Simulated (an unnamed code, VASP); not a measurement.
**Two plane-wave programs on N**

```
CELL_PARAMETERS angstrom
3.62900 0.00000 0.00000
-1.81450 3.14281 0.00000
0.00000 0.00000 5.41880
ATOMIC_POSITIONS crystal
N 0.33333 0.66667 0.25000
N 0.66667 0.33333 0.75000
```

Change from the starting cell: strain +0.000 along x and y, -0.080 along z, atoms carried along.

Alike in both runs: task single point; functional r2SCAN; k mesh 6 × 6 × 4; occupations gaussian, width 0.05 eV; collinear spin.

|  | VASP | unnamed code |
| --- | --- | --- |
| version | VASP 6.6.1 | unnamed code |
| potentials or method | VASP PAW PBE potentials, release 64 (N) | scalar-relativistic, plane waves, PAW |
| plane-wave cutoff (eV) | 520 | 500 |
| valence electrons in the cell | 10 | 10 |

```csv
,VASP,unnamed code,unnamed code less VASP
gap on the k mesh at the Fermi level (eV),3.63,3.63,-0.002
least direct gap on the mesh (eV),3.63,3.63,-0.002
pressure (GPa),0.4,0.6,+0.16
"traceless stress, the component that is largest in VASP (GPa)",0.26,0.26,-0.001
net moment per atom (μB),3.00,3.00,0.000
size of the moment on the site where the two differ most (μB),1.99,2.88,+0.888
```

VASP's potentials were made for PBE, not for r2SCAN. Site moments also hang on the region over which each program counts them. The unnamed code's warnings: stability check not made.

Run times:

- unnamed code: 9.6 s of wall time on 1 thread of an Arm Neoverse V1, started by `dft run input.yaml --threads 1 --pin off --max-ram 2560MiB --backend cpu --events-out ev --progress --plain --runs-dir out`.

Each run was timed once on a shared host, so it is rough. A time includes anything else that the run computed. The unnamed code was a development build. These times show the scale of the cost.
